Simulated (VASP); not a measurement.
# As in VASP: notebook

The runs below take As through single point, with PBE+D3(BJ).

All numbers are computed with VASP 6.6.1; they aren't measurements. Logs are shortened: lines on timing, memory, paths and dates and some standing lists are left out, and cuts for length are marked.

**1. The cell of the first run**

The cell holds a slab with vacuum, 4 atoms: a = 3.572 Å, b = 3.572 Å, c = 20.295 Å, α = 90.00°, β = 90.00°, γ = 120.00°.

**2. Single point, PBE+D3(BJ) (layers slid over each other, then relaxed in part)**

INCAR reads:

```
PREC = Accurate
ENCUT = 400
EDIFF = 1E-6
ISMEAR = 0
SIGMA = 0.05
LREAL = False
LASPH = True
NELM = 120
ALGO = Normal
ISIF = 2
LWAVE = False
LCHARG = False
LDIPOL = True
IDIPOL = 3
DIPOL = 0.5 0.5 0.367
GGA = PE
IVDW = 12
NBANDS = 38
GGA_COMPAT = False
NELMDL = -8
```

KPOINTS reads:

```
regular mesh
0
Gamma
  9 9 1
```

POSCAR reads:

```
As
1.0
    3.5716242980      0.0000000000      0.0000000000
   -1.7858121490      3.0931173748      0.0000000000
    0.0000000000      0.0000000000     20.2951239168
As
4
Direct
    0.3333333333      0.6666666667      0.2217281362
    0.6666666667      0.3333333333      0.2904081527
    0.8333333333      1.0000000000      0.4437077894
    1.1666666667      0.6666666667      0.5123857451
```

Potentials or basis: VASP PAW PBE potentials, release 64 (As_d).

On the command line:

```bash
$ cat potpaw_PBE.64/As_d/POTCAR > POTCAR
$ mpirun -np 1 vasp_std > vasp.out
```

OUTCAR:

```text
PREC = Accurate
   ENCUT = 400
   EDIFF = 1E-6
   ISMEAR = 0
   LREAL = False
   LASPH = True
   NELM = 120
   ISIF = 2
   GGA = PE
   IVDW = 12
   NELMDL = -8
 IVDW          = 12

 ion  position               nearest neighbor table
   1  0.333  0.667  0.222-   2 2.49   2 2.49   2 2.49
   2  0.667  0.333  0.290-   1 2.49   1 2.49   1 2.49
   3  0.833  0.000  0.444-   4 2.49   4 2.49   4 2.49
   4  0.167  0.667  0.512-   3 2.49   3 2.49   3 2.49

  LATTYP: Found a hexagonal cell.
 ALAT       =     3.5716242980
 C/A-ratio  =     5.6823232858

  Lattice vectors:

 A1 = (   3.5716242980,   0.0000000000,   0.0000000000)
 A2 = (  -1.7858121490,   3.0931173748,   0.0000000000)
 A3 = (   0.0000000000,   0.0000000000,  20.2951239168)

Analysis of symmetry for initial positions (statically):
=====================================================================
 Subroutine PRICEL returns:
 Original cell was already a primitive cell.

 Routine SETGRP: Setting up the symmetry group for a
 hexagonal supercell.

 Subroutine GETGRP returns: Found  2 space group operations
 (whereof  1 operations were pure point group operations)
 out of a pool of 24 trial point group operations.

The static configuration has the point symmetry C_1 .
 The point group associated with its full space group is S_2 .

Analysis of symmetry for dynamics (positions and initial velocities):
=====================================================================
 Subroutine PRICEL returns:
 Original cell was already a primitive cell.

 Routine SETGRP: Setting up the symmetry group for a
 hexagonal supercell.

 Subroutine GETGRP returns: Found  2 space group operations
 (whereof  1 operations were pure point group operations)
 out of a pool of 24 trial point group operations.

The dynamic configuration has the point symmetry C_1 .
 The point group associated with its full space group is S_2 .

 Subroutine INISYM returns: Found  2 space group operations
 (whereof  1 operations are pure point group operations),
 and found     1 'primitive' translations

----------------------------------------------------------------------------------------

                                     Primitive cell

  volume of cell :     224.2094

  direct lattice vectors                    reciprocal lattice vectors
     3.571624298  0.000000000  0.000000000     0.279984656  0.161649216  0.000000000
    -1.785812149  3.093117375  0.000000000     0.000000000  0.323298433  0.000000000
     0.000000000  0.000000000 20.295123917     0.000000000  0.000000000  0.049272919

  length of vectors
     3.571624298  3.571624298 20.295123917     0.323298433  0.323298433  0.049272919

  position of ions in fractional coordinates (direct lattice)
     0.333333333  0.666666667  0.221728136
     0.666666667  0.333333333  0.290408153
     0.833333333  0.000000000  0.443707789
     0.166666667  0.666666667  0.512385745

  ion indices of the primitive-cell ions
   primitive index   ion index
                 1           1
                 2           2
                 3           3
                 4           4

----------------------------------------------------------------------------------------

 KPOINTS: regular mesh

Automatic generation of k-mesh.
 Grid dimensions read from file:
 generate k-points for:    9    9    1

 Generating k-lattice:

  Cartesian coordinates                     Fractional coordinates (reciprocal lattice)
     0.031109406  0.017961024  0.000000000     0.111111111  0.000000000  0.000000000
     0.000000000  0.035922048  0.000000000     0.000000000  0.111111111  0.000000000
     0.000000000  0.000000000  0.049272919     0.000000000  0.000000000  1.000000000

  Length of vectors
     0.035922048  0.035922048  0.049272919

  Shift w.r.t. Gamma in fractional coordinates (k-lattice)
     0.000000000  0.000000000  0.000000000

 Subroutine IBZKPT returns following result:
 ===========================================

 Found     41 irreducible k-points:

 Following reciprocal coordinates:
            Coordinates               Weight
  0.000000  0.000000  0.000000      1.000000
  0.111111  0.000000  0.000000      2.000000
  0.000000  0.111111  0.000000      2.000000
 -0.111111  0.111111  0.000000      2.000000
  0.222222 -0.000000  0.000000      2.000000
  0.000000  0.222222  0.000000      2.000000
[... 16 lines left out ...]
  0.333333  0.111111  0.000000      2.000000
 -0.111111  0.444444  0.000000      2.000000
 [... further k-points ...]
   k-points           NKPTS =     41   k-points in BZ     NKDIM =     41   number of bands    NBANDS=     38
   number of dos      NEDOS =    301   number of ions     NIONS =      4
   total plane-waves  NPLWV =  80640
   dimension x,y,z NGX =    24 NGY =   24 NGZ =  140
   dimension x,y,z NGXF=    48 NGYF=   48 NGZF=  280
   ions per type =               4
   NGX,Y,Z   is equivalent  to a cutoff of  11.17, 11.17, 11.47 a.u.
   NGXF,Y,Z  is equivalent  to a cutoff of  22.34, 22.34, 22.94 a.u.
 SYSTEM =  unknown system
   PREC   = accura    normal or accurate (medium, high low for compatibility)
   ISTART =      0    job   : 0-new  1-cont  2-samecut
   ICHARG =      2    charge: 1-file 2-atom 10-const
   ISPIN  =      1    spin polarized calculation?
   LNONCOLLINEAR =      F non collinear calculations
   LSORBIT =      F    spin-orbit coupling
   LASPH  =      T    aspherical Exc in radial PAW
   ENCUT  =  400.0 eV  29.40 Ry    5.42 a.u.   5.82  5.82 33.10*2*pi/ulx,y,z
   NELM   =    120;   NELMIN=  2; NELMDL= -8     # of ELM steps
   EDIFF  = 0.1E-05   stopping-criterion for ELM
   LREAL  =      F    real-space projection
   EDIFFG = 0.1E-04   stopping-criterion for IOM
   NSW    =      0    number of steps for IOM
   IBRION =     -1    ionic relax: 0-MD 1-quasi-New 2-CG
   NFREE  =      0    steps in history (QN), initial steepest desc. (CG)
   ISIF   =      2    stress and relaxation
   ISYM   =      2    0-nonsym 1-usesym 2-fastsym
   POTIM  = 0.5000    time-step for ionic-motion
   TEBEG  =    0.0;   TEEND  =   0.0 temperature during run
   PSTRESS=    0.0 pullay stress
   NELECT =      60.0000    total number of electrons
   NUPDOWN=      -1.0000    fix difference up-down
   EMIN   =  10.00;   EMAX   =-10.00  energy-range for DOS
   EFERMI =   0.00;   METHOD = LEGACY
   ISMEAR =     0;   SIGMA  =   0.05  broadening in eV -4-tet -1-fermi 0-gaus
   EFERMI_NEDOS =   21; number of points for ismear=-14 and -15
   IALGO  =     38    algorithm
   IMIX   =      4    mixing-type and parameters
     AMIX     =   0.40;   BMIX     =  1.00
     AMIX_MAG =   1.60;   BMIX_MAG =  1.00
  volume/ion in A,a.u.               =      56.05       378.26
  Fermi-wavevector in a.u.,A,eV,Ry     =   1.054971  1.993607 15.142799  1.112964
  Thomas-Fermi vector in A             =   2.190152
   LORBIT       =      0    0 simple, 1 ext, 2 COOP (PROOUT), +10 PAW based schemes
   GGA     = PE    functional components
   LHFCALC =     F    Hartree Fock is set to
   AEXX    =    0.0000 exact exchange contribution
   IVDW    =    12    specifies the selected vdW correction
   LEPSILON=     F    determine dielectric tensor
   LRPA    =     F    only Hartree local field effects (RPA)
 non-spin polarized calculation
 Gauss-broadening in eV      SIGMA  =   0.05
  energy-cutoff  :      400.00
  volume of cell :      224.21
 maximum number of plane-waves:      4097
   NGX = 11   NGY = 11   NGZ = 67

 dipolmoment           0.000000      0.000000     -0.000001 electrons x Angstroem

 number of electron      60.0000027 magnetization

 dipolmoment           0.000000      0.000000      0.000276 electrons x Angstroem

 Free energy of the ion-electron system (eV)
  ---------------------------------------------------
  ext. energy  EPLUGINS =         0.00000000
  ---------------------------------------------------
  free energy    TOTEN  =       -18.63964361 eV

  energy without entropy =      -18.63964361  energy(sigma->0) =      -18.63964361

 E-fermi :  -1.4202     XC(G=0):  -4.8945

 val. band max:       -1.7729125625   @ k =   0.1111   0.0000   0.0000
 cond. band min:      -0.9873435088   @ k =   0.3333   0.0000   0.0000
 fundamental gap:      0.7855690536
 Fermi energy:        -1.4202058854

 k-point     1 :       0.0000    0.0000    0.0000
  band No.  band energies     occupation
      1     -37.3677      2.00000
      2     -37.3671      2.00000
      3     -37.3665      2.00000
      4     -37.3659      2.00000
      5     -37.3262      2.00000
      6     -37.3253      2.00000
[... 30 lines left out ...]
     37       2.6358      0.00000
     38       2.8852      0.00000

 k-point     2 :       0.1111    0.0000    0.0000
  band No.  band energies     occupation
      1     -37.3668      2.00000
      2     -37.3656      2.00000
      3     -37.3639      2.00000
      4     -37.3627      2.00000
      5     -37.3250      2.00000
      6     -37.3239      2.00000
[... 30 lines left out ...]
     37       2.8607      0.00000
     38       3.0991      0.00000

 k-point     3 :       0.0000    0.1111    0.0000
  band No.  band energies     occupation
      1     -37.3672      2.00000
      2     -37.3661      2.00000
      3     -37.3634      2.00000
      4     -37.3622      2.00000
      5     -37.3253      2.00000
      6     -37.3242      2.00000
[... 30 lines left out ...]
     37       2.8602      0.00000
     38       3.1019      0.00000

 k-point     4 :      -0.1111    0.1111    0.0000
  band No.  band energies     occupation
      1     -37.3670      2.00000
      2     -37.3658      2.00000
      3     -37.3637      2.00000
      4     -37.3625      2.00000
      5     -37.3246      2.00000
      6     -37.3234      2.00000
[... 30 lines left out ...]
     37       2.8569      0.00000
     38       3.1071      0.00000
[... 703 lines left out ...]
      4     -37.3439      2.00000
      5     -37.3188      2.00000
      6     -37.3177      2.00000
[... 30 lines left out ...]
     37       3.8804      0.00000
     38       4.1252      0.00000

 k-point    23 :       0.3333    0.1111    0.0000
  band No.  band energies     occupation
      1     -37.3640      2.00000
      2     -37.3629      2.00000
      3     -37.3346      2.00000
      4     -37.3337      2.00000
      5     -37.3095      2.00000
      6     -37.3084      2.00000
[... 30 lines left out ...]
     37       4.5020      0.00000
     38       4.7748      0.00000

 k-point    24 :      -0.1111    0.4444    0.0000
  band No.  band energies     occupation
      1     -37.3644      2.00000
      2     -37.3633      2.00000
      3     -37.3345      2.00000
      4     -37.3336      2.00000
      5     -37.3096      2.00000
      6     -37.3085      2.00000
[... 30 lines left out ...]
     37       4.5743      0.00000
     38       4.7801      0.00000

 [... further k-points ...]

------------------------ aborting loop because EDIFF is reached ----------------------------------------

 vacuum level on the upper side and lower side of the slab       (xc-potential included)        -0.144        -0.150

 Edisp (eV)   -1.11753

 E8    (eV) :    -0.4888

  FORCE on cell =-STRESS in cart. coord.  units (eV):
  Direction    XX          YY          ZZ          XY          YZ          ZX
  --------------------------------------------------------------------------------------
  -------------------------------------------------------------------------------------
  Total       0.38314     0.30583    -0.08488    -0.22521    -0.17468     0.22170
  in kB       2.73785     2.18540    -0.60654    -1.60934    -1.24825     1.58425
  external pressure =        1.44 kB  Pullay stress =        0.00 kB

 VOLUME and BASIS-vectors are now :
 -----------------------------------------------------------------------------
  energy-cutoff  :      400.00
  volume of cell :      224.21
      direct lattice vectors                 reciprocal lattice vectors
     3.571624298  0.000000000  0.000000000     0.279984656  0.161649216  0.000000000
    -1.785812149  3.093117375  0.000000000     0.000000000  0.323298433  0.000000000
     0.000000000  0.000000000 20.295123917     0.000000000  0.000000000  0.049272919

 POSITION                                       TOTAL-FORCE (eV/Angst)
 -----------------------------------------------------------------------------------
     -0.00000      2.06208      4.50000        -0.019959      0.017141     -0.025102
      1.78581      1.03104      5.89387        -0.033257      0.023777      0.024504
      2.97635      0.00000      9.00510         0.033257     -0.023777     -0.024504
     -0.59527      2.06208     10.39893         0.019959     -0.017141      0.025102
 -----------------------------------------------------------------------------------
    total drift:                               -0.000037      0.000004      0.061243

  FREE ENERGIE OF THE ION-ELECTRON SYSTEM (eV)
  ---------------------------------------------------
  free  energy   TOTEN  =       -19.7571743212 eV

  energy  without entropy=      -19.7571743212  energy(sigma->0) =      -19.75717432

 vacuum level on the upper side and lower side of the slab         3.026         3.021
```

It took 5.1 min on 1 thread of Intel Xeon Platinum 8488C (Sapphire Rapids), shared host; peak memory 0.36 GiB.

Results:

```
Free energy                : -19.7572 eV
Largest force              : 0.048 eV/Å
Band gap on the k mesh     : 0.79 eV (least direct gap 1.54 eV)
Dispersion energy per atom : -0.279 eV
```

Forces in eV/Å, atoms in the order of the input:
```
As  -0.020  0.017 -0.025
As  -0.033  0.024  0.025
As   0.033 -0.024 -0.025
As   0.020 -0.017  0.025
```

Levels at points of the mesh, in eV from the valence-band top:
```csv
k point,band 27,band 28,band 29,band 30,band 31,band 32,band 33,band 34
"(0.00, 0.00, 0.00)",-0.44,-0.40,-0.38,-0.13,1.51,2.21,2.98,3.07
```

Caveat: the cell differs from its parent crystal (layers slid over each other, then relaxed in part).

**3. Single point, PBE+D3(BJ) (layers slid over each other, then relaxed in part)**

INCAR reads:

```
PREC = Accurate
ENCUT = 400
EDIFF = 1E-6
ISMEAR = 0
SIGMA = 0.05
LREAL = F
LASPH = T
NELM = 120
ALGO = Normal
ISIF = 2
LWAVE = F
LCHARG = F
LDIPOL = T
IDIPOL = 3
DIPOL = 0.5 0.5 0.374
GGA = PE
IVDW = 12
NBANDS = 38
GGA_COMPAT = F
NELMDL = -8
```

KPOINTS reads:

```
Automatic mesh
0
Gamma
  9 9 1
```

POSCAR reads:

```
As
1.0
    3.5716242980      0.0000000000      0.0000000000
   -1.7858121490      3.0931173748      0.0000000000
    0.0000000000      0.0000000000     20.2951239168
As
4
Direct
    0.3333333333      0.6666666667      0.2217281362
    0.6666666667      0.3333333333      0.2905581628
    0.6666666667      0.6666666667      0.4568728364
    1.0000000000      0.3333333333      0.5256960366
```

Potentials or basis: VASP PAW PBE potentials, release 64 (As_d).

On the command line:

```bash
$ cat potpaw_PBE.64/As_d/POTCAR > POTCAR
$ mpirun -np 1 vasp_std > vasp.out
```

Run time: 7.8 min. Hardware: 1 thread of Intel Xeon Platinum 8259CL at 2.50GHz (Skylake/Cascade Lake), shared host; peak memory 0.36 GiB.

Results (log left out):

| Property | Result |
| --- | --- |
| Free energy | -19.7332 eV |
| Largest force | 0.050 eV/Å |
| Band gap on the k mesh | 0.99 eV (least direct gap 1.56 eV) |
| Dispersion energy per atom | -0.269 eV |

Forces in eV/Å, atoms in the order of the input:
```
As   0.019 -0.022 -0.025
As   0.025 -0.035  0.025
As  -0.025  0.035 -0.025
As  -0.019  0.022  0.025
```

Levels at points of the mesh, in eV from the valence-band top:
```tsv
k point	band 28	band 29	band 30	band 31	band 32	band 33
(0.00, 0.00, 0.00)	-0.22	-0.21	-0.11	1.69	2.26	3.24
```

Caveat: the cell differs from its parent crystal (layers slid over each other, then relaxed in part).
